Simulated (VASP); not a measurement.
Set up this calculation in VASP 6.6.1, as the native input.

- Task: single point
- Functional: PBE
- Dispersion: D3(BJ)
- Potentials or basis: VASP PAW PBE potentials, release 64 (W_sv, S)
- Cutoff: 520 eV
- k mesh: 12 × 12 × 4
- Occupations: gaussian, width 0.02 eV
- Spin: no spin polarisation
- Dipole correction: no
- Further INCAR settings: ALGO = Normal; EDIFF = 1e-07; NBANDS = 35

The structure of WS2 lies in POSCAR:

```
WS2
1.0
    3.1541811833      0.0000000000      0.0000000000
   -1.5770905917      2.7316010329      0.0000000000
    0.0000000000      0.0000000000     11.9030033709
W S
2 4
Direct
    0.3333333333      0.6666666667      0.7500000000
    0.6666666667      0.3333333333      0.2500000000
    0.3333333333      0.6666666667      0.1180029314
    0.6666666667      0.3333333333      0.6180029314
    0.3333333333      0.6666666667      0.3819970686
    0.6666666667      0.3333333333      0.8819970686
```

This cell differs from its parent crystal: strain along c alone, the other axes held: -2.0 %, then relaxed in part.

The input as run:

INCAR

```
SYSTEM = WS2
PREC = Accurate ; ENCUT = 520
EDIFF = 1E-7 ; ISMEAR = 0
SIGMA = 0.02 ; LREAL = .FALSE.
LASPH = .TRUE. ; NELM = 60
ALGO = Normal ; ISIF = 2
LWAVE = .FALSE. ; LCHARG = .FALSE.
GGA = PE ; IVDW = 12
NBANDS = 35
```

KPOINTS

```
regular mesh
0
G
  12 12 4
  0 0 0
```

Potentials or basis: VASP PAW PBE potentials, release 64 (W_sv, S).

The run is started by

```console
$ cat potpaw_PBE.64/W_sv/POTCAR potpaw_PBE.64/S/POTCAR > POTCAR
$ mpirun -np 1 vasp_std > vasp.out
```

It gave:

```yaml
Pressure: 0.6 GPa
Largest_force: 0.003 eV/Å
Band_gap_on_the_k_mesh: 0.80 eV (least direct gap 1.81 eV)
Dispersion_energy_per_atom: -0.445 eV
```

Caveat: the cell differs from its parent crystal (strain along c alone, the other axes held: -2.0 %, then relaxed in part); spin-orbit coupling is left out, which moves the levels of the heavy elements.

Run time: 2.8 min on 1 thread of Intel(R) Xeon(R) Platinum 8259CL CPU @ 2.50GHz (Skylake/Cascade Lake), with other jobs on the host, peak memory 0.32 GiB.
